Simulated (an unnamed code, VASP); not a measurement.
# Two plane-wave programs on MgS

```
CELL_PARAMETERS angstrom
3.86148 0.00000 0.00000
-1.93074 3.34414 0.00000
0.00000 0.00000 6.45422
ATOMIC_POSITIONS crystal
Mg 0.66667 0.33333 0.50194
Mg 0.33333 0.66667 0.00194
S 0.33333 0.66667 0.37306
S 0.66667 0.33333 0.87306
```

Change from the starting cell: biaxial_xy strain -4.2%.

Alike in both runs: task single point; functional r2SCAN; k mesh 12 × 12 × 4; no spin polarisation.

```csv
,VASP,unnamed code
version,VASP 6.6.1,unnamed code
potentials or method,"VASP PAW PBE potentials, release 64 (Mg, S)","plane waves, PAW"
plane-wave cutoff (eV),520,500
occupations,"gaussian, width 0.01 eV",fixed
valence electrons in the cell,16,32
```

VASP gave:

| Property | Result |
| --- | --- |
| gap on the k mesh at the Fermi level (eV) | 4.58 |
| pressure (GPa) | 5.8 |
| traceless stress, the component that is largest in VASP (GPa) | -1.55 |

**Question.** Estimate the unnamed code's values.

**Answer.** gap on the k mesh at the Fermi level (eV): 4.60; pressure (GPa): 6.0; traceless stress, the component that is largest in VASP (GPa): -1.54.

VASP's potentials were made for PBE, not for r2SCAN. VASP's potentials hold 16 valence electrons a cell and the unnamed code's 32, so a difference there can come from the potentials and not from the codes.

How long it took:

|  | VASP | unnamed code |
| --- | --- | --- |
| wall time | not given | 2.8 s |
| run on | 1 core | 4 threads |
| processor | Intel Xeon Platinum 8488C (Sapphire Rapids) | Intel Xeon 6975P-C (Granite Rapids) |
| launch command | `mpirun -np 1 vasp_std > vasp.out` | `dft run input.yaml --threads 4 --pin off --max-ram 4608MiB --backend cpu --events-out ev --progress --plain --runs-dir out` |

Each run was timed once on a shared host, so it is rough. A time includes anything else that the run computed. The unnamed code was a development build.
